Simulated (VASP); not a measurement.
Runs of VASP 6.6.1 on Mg3CdS4. The structure is that of space group Pm-3m (No. 221), or close to it. The cells are those of the table. 

```csv
level,cell,k mesh,smearing,gap on the mesh (eV),pressure (GPa)
PBE,"a = 5.313 Å, 8 atoms",8 × 8 × 8,gaussian 0.02 eV,0.51,-0.1
PBE,"a = 5.314, b = 5.314, c = 5.312 Å, 8 atoms",4 × 4 × 4,gaussian 0.1 eV,0.51,-0.1
r2SCAN,"a = 5.313 Å, 8 atoms",8 × 8 × 8,gaussian 0.02 eV,1.02,(a)
PBE,"a = 5.313 Å, 8 atoms",4 × 4 × 4,gaussian 0.1 eV,0.51,-0.1
```

Alike in all rows: task single point; potentials or basis VASP PAW PBE potentials, release 64 (Mg, Cd, S); no spin polarisation; cutoff (eV) 520.

Question: Fill in the values left out.

Answer: (a) -1.5.

Caveats: the PAW data sets were made with another functional, which shifts forces and pressure a little (at least some runs).

A k mesh can miss the band edges, and the runs leave out spin-orbit coupling on Cd.

Wall time of the runs with 8 atoms in the input: PBE single point (3 runs), 19 to 65 s each; r2SCAN single point, 3.4 min. They ran on one MPI rank of Intel Xeon 6975P-C (Granite Rapids). Each time covers all that its run computed. The hosts were shared, so the times are rough.
